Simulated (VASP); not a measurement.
# TaS2 (v_hb.b) in VASP: single point with PBEsol+D3(BJ)

Aim: the single point of TaS2 (v_hb.b) with PBEsol+D3(BJ).

All numbers are computed with VASP 6.6.1; they aren't measurements. Logs are shortened: lines on timing, memory, paths and dates and some standing lists are left out, and cuts for length are marked.

## Step 1: The cell of the first run

The cell holds a slab with vacuum, 3 atoms: a = 3.274 Å, b = 3.274 Å, c = 24.680 Å, α = 90.00°, β = 90.00°, γ = 120.00°.

## Step 2: Single point, PBEsol+D3(BJ)

Input file INCAR:

```
SYSTEM = TaS2
PREC = Accurate ; ENCUT = 400
EDIFF = 1E-6 ; ISMEAR = 0
SIGMA = 0.04 ; LREAL = .FALSE.
LASPH = .TRUE. ; NELM = 120
ALGO = Normal ; ISIF = 2
LWAVE = .FALSE. ; LCHARG = .TRUE.
LDIPOL = .TRUE. ; IDIPOL = 3
DIPOL = 0.5 0.5 0.622 ; GGA = PS
IVDW = 12 ; LELF = .TRUE.
LVHAR = .TRUE. ; LVACPOTAV = .TRUE.
NBANDS = 18 ; GGA_COMPAT = .FALSE.
NELMDL = -8
```

Input file KPOINTS:

```
Automatic mesh
0
G
  12 12 1
  0 0 0
```

Input file POSCAR:

```
TaS2
1.0
    3.2742289467      0.0000000000      0.0000000000
   -1.6371144734      2.8355654456      0.0000000000
    0.0000000000      0.0000000000     24.6800000000
S Ta
2 1
Direct
    0.0000000000      0.0000000000      0.5587679122
    0.0000000000      0.0000000000      0.6852940790
    0.3333333333      0.6666666667      0.6216973925
```

Potentials or basis: VASP PAW PBE potentials, release 64 (S, Ta_pv).

The run is started by

```bash
$ cat potpaw_PBE.64/S/POTCAR potpaw_PBE.64/Ta_pv/POTCAR > POTCAR
$ mpirun -np 1 vasp_std > vasp.out
```

OUTCAR:

```text
SYSTEM = TaS2
   PREC = Accurate
   ENCUT = 400
   EDIFF = 1E-6
   ISMEAR = 0
   LREAL = .FALSE.
   LASPH = .TRUE.
   NELM = 120
   ISIF = 2
   GGA = PS
   IVDW = 12
   NELMDL = -8
 IVDW          = 12

 ion  position               nearest neighbor table
   1  0.000  0.000  0.559-   3 2.45   3 2.45   3 2.45
   2  0.000  0.000  0.685-   3 2.46   3 2.46   3 2.46
   3  0.333  0.667  0.622-   1 2.45   1 2.45   1 2.45   2 2.46   2 2.46   2 2.46

  LATTYP: Found a hexagonal cell.
 ALAT       =     3.2742289467
 C/A-ratio  =     7.5376524983

  Lattice vectors:

 A1 = (   3.2742289467,   0.0000000000,   0.0000000000)
 A2 = (  -1.6371144734,   2.8355654456,   0.0000000000)
 A3 = (   0.0000000000,   0.0000000000,  24.6800000000)

Analysis of symmetry for initial positions (statically):
=====================================================================
 Subroutine PRICEL returns:
 Original cell was already a primitive cell.

 Routine SETGRP: Setting up the symmetry group for a
 hexagonal supercell.

 Subroutine GETGRP returns: Found  6 space group operations
 (whereof  6 operations were pure point group operations)
 out of a pool of 24 trial point group operations.

The static configuration has the point symmetry C_3v.

Analysis of symmetry for dynamics (positions and initial velocities):
=====================================================================
 Subroutine PRICEL returns:
 Original cell was already a primitive cell.

 Routine SETGRP: Setting up the symmetry group for a
 hexagonal supercell.

 Subroutine GETGRP returns: Found  6 space group operations
 (whereof  6 operations were pure point group operations)
 out of a pool of 24 trial point group operations.

The dynamic configuration has the point symmetry C_3v.

 Subroutine INISYM returns: Found  6 space group operations
 (whereof  6 operations are pure point group operations),
 and found     1 'primitive' translations

----------------------------------------------------------------------------------------

                                     Primitive cell

  volume of cell :     229.1363

  direct lattice vectors                    reciprocal lattice vectors
     3.274228947  0.000000000  0.000000000     0.305415417  0.176331673  0.000000000
    -1.637114473  2.835565446  0.000000000     0.000000000  0.352663347  0.000000000
     0.000000000  0.000000000 24.680000000     0.000000000  0.000000000  0.040518639

  length of vectors
     3.274228947  3.274228947 24.680000000     0.352663347  0.352663347  0.040518639

  position of ions in fractional coordinates (direct lattice)
     0.000000000  0.000000000  0.558767912
     0.000000000  0.000000000  0.685294079
     0.333333333  0.666666667  0.621697393

  ion indices of the primitive-cell ions
   primitive index   ion index
                 1           1
                 2           2
                 3           3

----------------------------------------------------------------------------------------

 KPOINTS: Automatic mesh

Automatic generation of k-mesh.
 Grid dimensions read from file:
 generate k-points for:   12   12    1

 Generating k-lattice:

  Cartesian coordinates                     Fractional coordinates (reciprocal lattice)
     0.025451285  0.014694306  0.000000000     0.083333333  0.000000000  0.000000000
     0.000000000  0.029388612  0.000000000     0.000000000  0.083333333  0.000000000
     0.000000000  0.000000000  0.040518639     0.000000000  0.000000000  1.000000000

  Length of vectors
     0.029388612  0.029388612  0.040518639

  Shift w.r.t. Gamma in fractional coordinates (k-lattice)
     0.000000000  0.000000000  0.000000000

 Subroutine IBZKPT returns following result:
 ===========================================

 Found     19 irreducible k-points:

 Following reciprocal coordinates:
            Coordinates               Weight
  0.000000  0.000000  0.000000      1.000000
  0.083333  0.000000  0.000000      6.000000
  0.166667 -0.000000  0.000000      6.000000
  0.250000  0.000000  0.000000      6.000000
  0.333333  0.000000  0.000000      6.000000
  0.416667  0.000000  0.000000      6.000000
[... 11 lines left out ...]
  0.333333  0.250000  0.000000     12.000000
  0.333333  0.333333  0.000000      2.000000
   k-points           NKPTS =     19   k-points in BZ     NKDIM =     19   number of bands    NBANDS=     18
   number of dos      NEDOS =    301   number of ions     NIONS =      3
   total plane-waves  NPLWV =  93312
   dimension x,y,z NGX =    24 NGY =   24 NGZ =  162
   dimension x,y,z NGXF=    48 NGYF=   48 NGZF=  324
   ions per type =               2   1
   NGX,Y,Z   is equivalent  to a cutoff of  12.19, 12.19, 10.91 a.u.
   NGXF,Y,Z  is equivalent  to a cutoff of  24.37, 24.37, 21.82 a.u.
 SYSTEM =  TaS2
   PREC   = accura    normal or accurate (medium, high low for compatibility)
   ISTART =      0    job   : 0-new  1-cont  2-samecut
   ICHARG =      2    charge: 1-file 2-atom 10-const
   ISPIN  =      1    spin polarized calculation?
   LNONCOLLINEAR =      F non collinear calculations
   LSORBIT =      F    spin-orbit coupling
   LASPH  =      T    aspherical Exc in radial PAW
   ENCUT  =  400.0 eV  29.40 Ry    5.42 a.u.   5.34  5.34 40.25*2*pi/ulx,y,z
   NELM   =    120;   NELMIN=  2; NELMDL= -8     # of ELM steps
   EDIFF  = 0.1E-05   stopping-criterion for ELM
   LREAL  =      F    real-space projection
   EDIFFG = 0.1E-04   stopping-criterion for IOM
   NSW    =      0    number of steps for IOM
   IBRION =     -1    ionic relax: 0-MD 1-quasi-New 2-CG
   NFREE  =      0    steps in history (QN), initial steepest desc. (CG)
   ISIF   =      2    stress and relaxation
   ISYM   =      2    0-nonsym 1-usesym 2-fastsym
   POTIM  = 0.5000    time-step for ionic-motion
   TEBEG  =    0.0;   TEEND  =   0.0 temperature during run
   PSTRESS=    0.0 pullay stress
   NELECT =      23.0000    total number of electrons
   NUPDOWN=      -1.0000    fix difference up-down
   EMIN   =  10.00;   EMAX   =-10.00  energy-range for DOS
   EFERMI =   0.00;   METHOD = LEGACY
   ISMEAR =     0;   SIGMA  =   0.04  broadening in eV -4-tet -1-fermi 0-gaus
   EFERMI_NEDOS =   21; number of points for ismear=-14 and -15
   IALGO  =     38    algorithm
   IMIX   =      4    mixing-type and parameters
     AMIX     =   0.40;   BMIX     =  1.00
     AMIX_MAG =   1.60;   BMIX_MAG =  1.00
  volume/ion in A,a.u.               =      76.38       515.43
  Fermi-wavevector in a.u.,A,eV,Ry     =   0.760827  1.437755  7.875846  0.578858
  Thomas-Fermi vector in A             =   1.859932
   LORBIT       =      0    0 simple, 1 ext, 2 COOP (PROOUT), +10 PAW based schemes
   GGA     = PS    functional components
   LHFCALC =     F    Hartree Fock is set to
   AEXX    =    0.0000 exact exchange contribution
   IVDW    =    12    specifies the selected vdW correction
   LEPSILON=     F    determine dielectric tensor
   LRPA    =     F    only Hartree local field effects (RPA)
 non-spin polarized calculation
 Gauss-broadening in eV      SIGMA  =   0.04
  energy-cutoff  :      400.00
  volume of cell :      229.14
 maximum number of plane-waves:      4245
 NGX is ok and might be reduce to    24
   NGX = 11   NGY = 11   NGZ = 81

 dipolmoment           0.000000      0.000000     -0.000001 electrons x Angstroem

 number of electron      23.0000000 magnetization

 dipolmoment           0.000000      0.000000      0.002012 electrons x Angstroem

 Free energy of the ion-electron system (eV)
  ---------------------------------------------------
  ext. energy  EPLUGINS =         0.00000000
  ---------------------------------------------------
  free energy    TOTEN  =       -24.58953293 eV

  energy without entropy =      -24.58831251  energy(sigma->0) =      -24.58892272

 E-fermi :  -3.2967     XC(G=0):  -3.0350

 val. band max:       -3.3001353933   @ k =   0.2500   0.0000   0.0000
 cond. band min:      -3.2134507611   @ k =   0.3333   0.1667   0.0000
 fundamental gap:      0.0866846323
 Fermi energy:        -3.2966561360

 k-point     1 :       0.0000    0.0000    0.0000
  band No.  band energies     occupation
      1     -37.6212      2.00000
      2     -37.4661      2.00000
      3     -37.4661      2.00000
      4     -17.4361      2.00000
      5     -15.7934      2.00000
      6      -9.0280      2.00000
[... 10 lines left out ...]
     17       1.6184      0.00000
     18       2.4156      0.00000

 k-point     2 :       0.0833    0.0000    0.0000
  band No.  band energies     occupation
      1     -37.6164      2.00000
      2     -37.4914      2.00000
      3     -37.4718      2.00000
      4     -17.3292      2.00000
      5     -15.7613      2.00000
      6      -8.8999      2.00000
[... 10 lines left out ...]
     17       2.0718      0.00000
     18       2.5514      0.00000

 k-point     3 :       0.1667   -0.0000    0.0000
  band No.  band energies     occupation
      1     -37.6033      2.00000
      2     -37.5599      2.00000
      3     -37.4875      2.00000
      4     -17.0265      2.00000
      5     -15.6703      2.00000
      6      -8.5533      2.00000
[... 10 lines left out ...]
     17       2.7663      0.00000
     18       2.9332      0.00000

 k-point     4 :       0.2500    0.0000    0.0000
  band No.  band energies     occupation
      1     -37.6520      2.00000
      2     -37.5853      2.00000
      3     -37.5087      2.00000
      4     -16.5825      2.00000
      5     -15.5378      2.00000
      6      -8.1990      2.00000
[... 270 lines left out ...]
      4     -15.5461      2.00000
      5     -15.2116      2.00000
      6      -8.4164      2.00000
[... 10 lines left out ...]
     17       4.0111      0.00000
     18       4.9733      0.00000

 k-point    18 :       0.3333    0.2500    0.0000
  band No.  band energies     occupation
      1     -37.7691      2.00000
      2     -37.6570      2.00000
      3     -37.5426      2.00000
      4     -15.3290      2.00000
      5     -15.1363      2.00000
      6      -8.3741      2.00000
[... 10 lines left out ...]
     17       3.5656      0.00000
     18       4.8050      0.00000

 k-point    19 :       0.3333    0.3333    0.0000
  band No.  band energies     occupation
      1     -37.7421      2.00000
      2     -37.6993      2.00000
      3     -37.5402      2.00000
      4     -15.2510      2.00000
      5     -15.1032      2.00000
      6      -8.4018      2.00000
[... 10 lines left out ...]
     17       3.8848      0.00000
     18       4.1617      0.00000

------------------------ aborting loop because EDIFF is reached ----------------------------------------

 Edisp (eV)   -0.71702

 E8    (eV) :    -0.4882

  FORCE on cell =-STRESS in cart. coord.  units (eV):
  Direction    XX          YY          ZZ          XY          YZ          ZX
  --------------------------------------------------------------------------------------
  -------------------------------------------------------------------------------------
  Total       0.04245     0.04245     0.10527    -0.00000     0.00000     0.00000
  in kB       0.29680     0.29680     0.73610    -0.00000     0.00000     0.00000
  external pressure =        0.44 kB  Pullay stress =        0.00 kB

 VOLUME and BASIS-vectors are now :
 -----------------------------------------------------------------------------
  energy-cutoff  :      400.00
  volume of cell :      229.14
      direct lattice vectors                 reciprocal lattice vectors
     3.274228947  0.000000000  0.000000000     0.305415417  0.176331673  0.000000000
    -1.637114473  2.835565446  0.000000000     0.000000000  0.352663347  0.000000000
     0.000000000  0.000000000 24.680000000     0.000000000  0.000000000  0.040518639

 POSITION                                       TOTAL-FORCE (eV/Angst)
 -----------------------------------------------------------------------------------
      0.00000      0.00000     13.79039         0.000000      0.000000     -0.144138
      0.00000      0.00000     16.91306        -0.000000      0.000000     -0.058251
     -0.00000      1.89038     15.34349         0.000000     -0.000000      0.202389
 -----------------------------------------------------------------------------------
    total drift:                               -0.000000     -0.000000     -0.000420

  FREE ENERGIE OF THE ION-ELECTRON SYSTEM (eV)
  ---------------------------------------------------
  free  energy   TOTEN  =       -25.3065538796 eV

  energy  without entropy=      -25.3053334557  energy(sigma->0) =      -25.30594367

 vacuum level on the upper side and lower side of the slab         2.668         2.629
```

Wall time 41 s (1 thread of Intel Xeon 6975P-C (Granite Rapids), shared host); peak memory 0.3 GiB.

What came out:

```yaml
Free_energy: -25.3066 eV
Largest_force: 0.202 eV/Å
Dispersion_energy_per_atom: -0.239 eV
```

Forces in eV/Å, atoms in the order of the input:
```
S    0.000  0.000 -0.144
S    0.000  0.000 -0.058
Ta   0.000  0.000  0.202
```

Caveat: the PAW data sets were made with another functional, which shifts forces and pressure a little; spin-orbit coupling is left out, which moves the levels of the heavy elements.
